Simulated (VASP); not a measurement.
# SiRu (ae) (Pm-3m) in VASP: single point with PBEsol

Aim: the single point of SiRu (ae) with PBEsol.

Program: VASP 6.6.1. These are calculated values, not measurements. Logs are shortened: lines on timing, memory, paths and dates and some standing lists are left out, and cuts for length are marked.

## 1. The cell of the first run

The structure is cubic, space group Pm-3m (No. 221). The conventional cell has a = 2.910 Å, b = 2.910 Å, c = 2.910 Å, α = 90.00°, β = 90.00°, γ = 90.00°. Within 3.3 Å of Si (site symmetry m-3m) lie 8 Ru at 2.52 Å and 6 Si at 2.91 Å. Within 3.3 Å of Ru (site symmetry m-3m) lie 8 Si at 2.52 Å and 6 Ru at 2.91 Å.

## 2. Single point, PBEsol

The input, INCAR:

```
SYSTEM = SiRu
  ALGO = Normal
  EDIFF = 1E-6
  ENCUT = 500
  GGA = PS
  GGA_COMPAT = .FALSE.
  ISIF = 2
  ISMEAR = 0
  LASPH = .TRUE.
  LCHARG = .FALSE.
  LREAL = .FALSE.
  LWAVE = .FALSE.
  NBANDS = 16
  NELM = 120
  PREC = Accurate
  SIGMA = 0.1
```

The input, KPOINTS:

```
k-points
0
G
  14 14 14
  0 0 0
```

The input, POSCAR:

```
SiRu
1.0
    2.9095084512      0.0000000000      0.0000000000
    0.0000000000      2.9095084512      0.0000000000
    0.0000000000      0.0000000000      2.9095084512
Si Ru
1 1
Direct
    0.5000000000      0.5000000000      0.5000000000
    0.0000000000      0.0000000000      0.0000000000
```

Potentials or basis: VASP PAW PBE potentials, release 64 (Si, Ru_pv).

Run with:

```console
> cat potpaw_PBE.64/Si/POTCAR potpaw_PBE.64/Ru_pv/POTCAR > POTCAR
> mpirun -np 1 vasp_std > vasp.out
```

OUTCAR:

```text
SYSTEM = SiRu
   EDIFF = 1E-6
   ENCUT = 500
   GGA = PS
   ISIF = 2
   ISMEAR = 0
   LASPH = .TRUE.
   LREAL = .FALSE.
   NELM = 120
   PREC = Accurate

 ion  position               nearest neighbor table
   1  0.500  0.500  0.500-   2 2.52   2 2.52   2 2.52   2 2.52   2 2.52   2 2.52   2 2.52   2 2.52

   2  0.000  0.000  0.000-   1 2.52   1 2.52   1 2.52   1 2.52   1 2.52   1 2.52   1 2.52   1 2.52

  LATTYP: Found a simple cubic cell.
 ALAT       =     2.9095084512

  Lattice vectors:

 A1 = (   2.9095084512,   0.0000000000,   0.0000000000)
 A2 = (   0.0000000000,   2.9095084512,   0.0000000000)
 A3 = (   0.0000000000,   0.0000000000,   2.9095084512)

Analysis of symmetry for initial positions (statically):
=====================================================================
 Subroutine PRICEL returns:
 Original cell was already a primitive cell.

 Routine SETGRP: Setting up the symmetry group for a
 simple cubic supercell.

 Subroutine GETGRP returns: Found 48 space group operations
[... 9 lines left out ...]

 Routine SETGRP: Setting up the symmetry group for a
 simple cubic supercell.

 Subroutine GETGRP returns: Found 48 space group operations
[... 11 lines left out ...]
                                     Primitive cell

  volume of cell :      24.6297

  direct lattice vectors                    reciprocal lattice vectors
     2.909508451  0.000000000  0.000000000     0.343700669  0.000000000  0.000000000
     0.000000000  2.909508451  0.000000000     0.000000000  0.343700669  0.000000000
     0.000000000  0.000000000  2.909508451     0.000000000  0.000000000  0.343700669

  length of vectors
     2.909508451  2.909508451  2.909508451     0.343700669  0.343700669  0.343700669

  position of ions in fractional coordinates (direct lattice)
     0.500000000  0.500000000  0.500000000
     0.000000000  0.000000000  0.000000000

  ion indices of the primitive-cell ions
   primitive index   ion index
                 1           1
                 2           2

----------------------------------------------------------------------------------------

 KPOINTS: k-points

Automatic generation of k-mesh.
 Grid dimensions read from file:
 generate k-points for:   14   14   14

 Generating k-lattice:

  Cartesian coordinates                     Fractional coordinates (reciprocal lattice)
     0.024550048  0.000000000  0.000000000     0.071428571  0.000000000  0.000000000
     0.000000000  0.024550048  0.000000000     0.000000000  0.071428571  0.000000000
[... 50 lines left out ...]
   ISTART =      0    job   : 0-new  1-cont  2-samecut
   ICHARG =      2    charge: 1-file 2-atom 10-const
   ISPIN  =      1    spin polarized calculation?
   LNONCOLLINEAR =      F non collinear calculations
   LSORBIT =      F    spin-orbit coupling
   LASPH  =      T    aspherical Exc in radial PAW
   ENCUT  =  500.0 eV  36.75 Ry    6.06 a.u.   5.30  5.30  5.30*2*pi/ulx,y,z
   NELM   =    120;   NELMIN=  2; NELMDL= -5     # of ELM steps
   EDIFF  = 0.1E-05   stopping-criterion for ELM
   LREAL  =      F    real-space projection
   EDIFFG = 0.1E-04   stopping-criterion for IOM
   NSW    =      0    number of steps for IOM
   IBRION =     -1    ionic relax: 0-MD 1-quasi-New 2-CG
   NFREE  =      0    steps in history (QN), initial steepest desc. (CG)
   ISIF   =      2    stress and relaxation
   ISYM   =      2    0-nonsym 1-usesym 2-fastsym
   POTIM  = 0.5000    time-step for ionic-motion
   TEBEG  =    0.0;   TEEND  =   0.0 temperature during run
   PSTRESS=    0.0 pullay stress
   NELECT =      18.0000    total number of electrons
   NUPDOWN=      -1.0000    fix difference up-down
   EMIN   =  10.00;   EMAX   =-10.00  energy-range for DOS
   EFERMI =   0.00;   METHOD = LEGACY
   ISMEAR =     0;   SIGMA  =   0.10  broadening in eV -4-tet -1-fermi 0-gaus
   EFERMI_NEDOS =   21; number of points for ismear=-14 and -15
   IALGO  =     38    algorithm
   IMIX   =      4    mixing-type and parameters
     AMIX     =   0.40;   BMIX     =  1.00
     AMIX_MAG =   1.60;   BMIX_MAG =  1.00
  volume/ion in A,a.u.               =      12.31        83.10
  Fermi-wavevector in a.u.,A,eV,Ry     =   1.474617  2.786623 29.585824  2.174497
  Thomas-Fermi vector in A             =   2.589367
   LORBIT       =      0    0 simple, 1 ext, 2 COOP (PROOUT), +10 PAW based schemes
   GGA     = PS    functional components
   LHFCALC =     F    Hartree Fock is set to
   AEXX    =    0.0000 exact exchange contribution
   IVDW    =     0    specifies the selected vdW correction
   LEPSILON=     F    determine dielectric tensor
   LRPA    =     F    only Hartree local field effects (RPA)
 non-spin polarized calculation
 Gauss-broadening in eV      SIGMA  =   0.10
  energy-cutoff  :      500.00
  volume of cell :       24.63
 maximum number of plane-waves:       640
 NGX is ok and might be reduce to    24
   NGX = 11   NGY = 11   NGZ = 11

 number of electron      18.0000002 magnetization

 Free energy of the ion-electron system (eV)
  ---------------------------------------------------
  ext. energy  EPLUGINS =         0.00000000
  ---------------------------------------------------
  free energy    TOTEN  =       -17.34944000 eV

  energy without entropy =      -17.34807656  energy(sigma->0) =      -17.34875828

 E-fermi :  13.5426     XC(G=0): -13.3899

 val. band max:       13.5311051395   @ k =   0.5000   0.3571   0.2857
 cond. band min:      13.6176389981   @ k =   0.5000   0.5000   0.4286
 fundamental gap:      0.0865338586
 Fermi energy:        13.5426175561

 k-point     1 :       0.0000    0.0000    0.0000
  band No.  band energies     occupation
      1     -29.3500      2.00000
      2     -29.3500      2.00000
      3     -29.3500      2.00000
      4       0.1790      2.00000
      5       8.2386      2.00000
      6       8.2386      2.00000
[... 433 lines left out ...]
      3     -29.3188      2.00000
      4       3.0470      2.00000
      5       7.0585      2.00000
      6       9.0624      2.00000
[... 8 lines left out ...]
     15      24.3506      0.00000
     16      25.6909      0.00000

 [... further k-points ...]
[... 5 lines left out ...]
  --------------------------------------------------------------------------------------
  -------------------------------------------------------------------------------------
  Total        0.0340111      0.0340111      0.0340111      0.0000000      0.0000000     -0.0000000
  in kB        2.2124448      2.2124448      2.2124448      0.0000000      0.0000000     -0.0000000
  external PRESSURE =       2.2124448 kB  Pullay stress =       0.0000000 kB

 VOLUME and BASIS-vectors are now :
 -----------------------------------------------------------------------------
  energy-cutoff  :      500.00
  volume of cell :       24.63
      direct lattice vectors                 reciprocal lattice vectors
     2.909508451  0.000000000  0.000000000     0.343700669  0.000000000  0.000000000
     0.000000000  2.909508451  0.000000000     0.000000000  0.343700669  0.000000000
     0.000000000  0.000000000  2.909508451     0.000000000  0.000000000  0.343700669

 POSITION                                       TOTAL-FORCE (eV/Angst)
 -----------------------------------------------------------------------------------
      1.45475      1.45475      1.45475         0.000000      0.000000      0.000000
      0.00000      0.00000      0.00000         0.000000      0.000000      0.000000
 -----------------------------------------------------------------------------------
    total drift:                               -0.000000      0.000000      0.000000

  FREE ENERGIE OF THE ION-ELECTRON SYSTEM (eV)
  ---------------------------------------------------
  free  energy   TOTEN  =       -17.3494400008 eV

  energy  without entropy=      -17.3480765644  energy(sigma->0) =      -17.34875828
```

OSZICAR:

```text
N       E                     dE             d eps       ncg     rms          rms(c)
DAV:   1     0.119756720539E+03    0.11976E+03   -0.97980E+03  3856   0.108E+03
DAV:   2    -0.161406318570E+02   -0.13590E+03   -0.13117E+03  4480   0.307E+02
DAV:   3    -0.181630171536E+02   -0.20224E+01   -0.20176E+01  4784   0.388E+01
DAV:   4    -0.181721754185E+02   -0.91583E-02   -0.91526E-02  4816   0.288E+00
DAV:   5    -0.181722788311E+02   -0.10341E-03   -0.10341E-03  4832   0.257E-01    0.182E+01
DAV:   6    -0.174907918773E+02    0.68149E+00   -0.32078E+00  4272   0.188E+01    0.415E+00
DAV:   7    -0.173737652265E+02    0.11703E+00   -0.33060E-01  4248   0.622E+00    0.398E+00
DAV:   8    -0.173496125023E+02    0.24153E-01   -0.52966E-02  4296   0.166E+00    0.366E-01
DAV:   9    -0.173494826058E+02    0.12990E-03   -0.69071E-04  4744   0.192E-01    0.270E-01
DAV:  10    -0.173494519445E+02    0.30661E-04   -0.21296E-04  4216   0.160E-01    0.391E-02
DAV:  11    -0.173494405259E+02    0.11419E-04   -0.25677E-05  4392   0.571E-02    0.114E-02
DAV:  12    -0.173494400008E+02    0.52510E-06   -0.33764E-07  3016   0.517E-03
   1 F= -.17349440E+02 E0= -.17348758E+02  d E =-.136344E-02
```

It took 40 s on 1 thread of Intel Xeon 8259CL, shared host; peak memory 0.17 GiB.

What came out:

```yaml
Free_energy: -17.3494 eV
Pressure: 0.2 GPa
Band_gap_on_the_k_mesh: zero (band 9 reaches 14.27 eV, above the bottom of band 10 at 13.30 eV)
```

Caveat: the PAW data sets were made with another functional, which shifts forces and pressure a little.
